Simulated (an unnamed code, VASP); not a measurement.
# One calculation of FeNi3, two programs

INCAR

```
PREC = Accurate
ENCUT = 690
EDIFF = 1E-6
ISMEAR = -1
SIGMA = 0.05
LREAL = F
LASPH = T
NELM = 200
ALGO = Normal
ISIF = 2
LWAVE = F
LCHARG = T
ISPIN = 2
MAGMOM = 1 1 1 3
LORBIT = 11
LMAXMIX = 4
GGA = PE
LELF = T
LVHAR = T
NBANDS = 47
GGA_COMPAT = F
```

The input KPOINTS:

```
regular mesh
0
Gamma
  8 8 8
```

Contents of POSCAR:

```
FeNi3
1.0
    3.5212073368      0.0000000000      0.0000000000
    0.0000000000      3.5212073368      0.0000000000
    0.0000000000      0.0000000000      3.5212073368
Ni Fe
3 1
Direct
    0.5000000000      0.5000000000      0.0000000000
    0.5000000000      0.0000000000      0.5000000000
    0.0000000000      0.5000000000      0.5000000000
    0.0000000000      0.0000000000      0.0000000000
```

input.yaml

```yaml
crystal:
  lattice:
    - [3.5212073368, 0.0, 0.0]
    - [0.0, 3.5212073368, 0.0]
    - [0.0, 0.0, 3.5212073368]
  atoms:
    - { symbol: Ni, position: [0.5, 0.5, 0.0], spin: 1.0 }
    - { symbol: Ni, position: [0.5, 0.0, 0.5], spin: 1.0 }
    - { symbol: Ni, position: [0.0, 0.5, 0.5], spin: 1.0 }
    - { symbol: Fe, position: [0.0, 0.0, 0.0], spin: 3.0 }
hamiltonian:
  xc: pbe
  pseudopotentials: { kind: paw }
magnetization:
  spin_polarized: true
kpoints:
  mp_grid: { grid: [8, 8, 8] }
scf:
  occupations: { method: fermi_dirac, width: 0.05 }
output:
  forces: true
  stress: true
  eigenvalues: true
```

Alike in both runs: task single point; functional PBE; k mesh 8 × 8 × 8; occupations fermi-dirac, width 0.05 eV; collinear spin.

```csv
,VASP,unnamed code
version,VASP 6.6.1,unnamed code
potentials or method,"VASP PAW PBE potentials, release 64 (Ni_sv_GW, Fe_sv)",unnamed-code PAW
plane-wave cutoff (eV),690,420
valence electrons in the cell,70,70
```

|  | VASP | unnamed code | unnamed code less VASP |
| --- | --- | --- | --- |
| gap on the k mesh at the Fermi level (eV) | none | none | - |
| pressure (GPa) | 2.9 | 4.2 | +1.26 |
| net moment per atom (μB) | 1.21 | 1.21 | 0.000 |
| size of the moment on the site where the two differ most (μB) | 2.81 | 2.90 | +0.085 |

Site moments also hang on the region over which each program counts them. A gap of «none» marks a metal or a gap that the smearing closes.

How long it took:

|  | VASP | unnamed code |
| --- | --- | --- |
| wall time | not given | 8.4 s |
| run on | 1 core | 2 threads |
| processor | Intel Xeon 6975P-C (Granite Rapids) | Arm Neoverse V1 |
| launch command | `mpirun -np 1 vasp_std > vasp.out` | `dft run input.yaml --threads 2 --pin off --max-ram 5120MiB --backend cpu --events-out ev --progress --plain --runs-dir out` |

Each time is that of a single run on a host shared with other jobs, which can slow it. A time includes anything else that the run computed. The unnamed code was a development build. These times show the scale of the cost.
